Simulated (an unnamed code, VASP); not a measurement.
# C: VASP beside the unnamed code

File INCAR:

```
PREC     = Accurate       # precision mode
ENCUT    = 520            # plane-wave cutoff, eV
EDIFF    = 1E-6           # SCF threshold, eV
ISMEAR   = 0              # smearing method
SIGMA    = 0.15           # smearing width, eV
LREAL    = False          # projectors in reciprocal space
LASPH    = True           # aspherical terms in the spheres
NELM     = 60             # most SCF steps
ALGO     = Normal         # electronic algorithm
ISIF     = 2              # what is computed and relaxed
LWAVE    = False          # write WAVECAR
LCHARG   = False          # write CHGCAR
GGA      = PE             # functional
IVDW     = 12             # dispersion correction
NBANDS   = 11             # bands
```

KPOINTS

```
regular mesh
0
Gamma
  21 21 12
```

Contents of POSCAR:

```
C
1.0
    2.4646600538      0.0000000000      0.0000000000
   -1.2323300269      2.1344582183      0.0000000000
    0.0000000000      0.0000000000      3.5719697732
C
2
Direct
    0.3089892053      0.6666666667      0.0000000000
    0.6910107947      0.3333333333      0.0000000000
```

Input for the unnamed code:

```yaml
crystal:
  lattice:
    - [2.4646600538, 0.0, 0.0]
    - [-1.2323300269, 2.1344582183, 0.0]
    - [0.0, 0.0, 3.5719697732]
  atoms:
    - { symbol: C, position: [0.3089892053, 0.6666666667, 0.0] }
    - { symbol: C, position: [0.6910107947, 0.3333333333, 0.0] }
basis:
  ecutwfc: 520.0
kpoints:
  mp_grid: { grid: [21, 21, 12] }
hamiltonian:
  xc: pbe
  pseudopotentials: { kind: paw, paw: { folder: soft_1 } }
  dispersion: d3bj
scf:
  occupations: { method: gaussian, width: 0.15 }
output:
  forces: true
  stress: true
  eigenvalues: true
```

Change from the starting cell: mode 4 frozen in at +0.000 Å and mode 5 at -0.060 Å (largest displacements).

Alike in both runs: task single point; functional PBE; dispersion D3(BJ); k mesh 21 × 21 × 12; occupations gaussian, width 0.15 eV; no spin polarisation.

|  | VASP | unnamed code |
| --- | --- | --- |
| version | VASP 6.6.1 | unnamed code |
| potentials or method | VASP PAW PBE potentials, release 64 (C) | scalar-relativistic, plane waves, PAW |
| plane-wave cutoff (eV) | 520 | 520 |
| valence electrons in the cell | 8 | 8 |

The unnamed code gave:

```
gap on the k mesh at the Fermi level (eV)                     : none
pressure (GPa)                                                : 6.2
traceless stress, the component that is largest in VASP (GPa) : 12.48
rms of the force components (eV/Å)                            : 3.757
```

**Question.** Estimate VASP's values.

**Answer.** gap on the k mesh at the Fermi level (eV): none; pressure (GPa): 6.5; traceless stress, the component that is largest in VASP (GPa): 12.68; rms of the force components (eV/Å): 3.763.

Atom by atom the forces differ by 0.007 eV/Å (rms over components). A gap of «none» marks a metal or a gap that the smearing closes.

Cost of the runs:

- unnamed code: 37 s of wall time on 1 thread of an Arm Neoverse N1, started by `dft run input.yaml --threads 1 --pin off --max-ram 2048MiB --backend cpu --events-out ev --progress --plain --runs-dir out`.

Each time is that of a single run on a host shared with other jobs, which can slow it. A run may also have computed things that aren't shown. The unnamed code was a development build. These times show the scale of the cost.
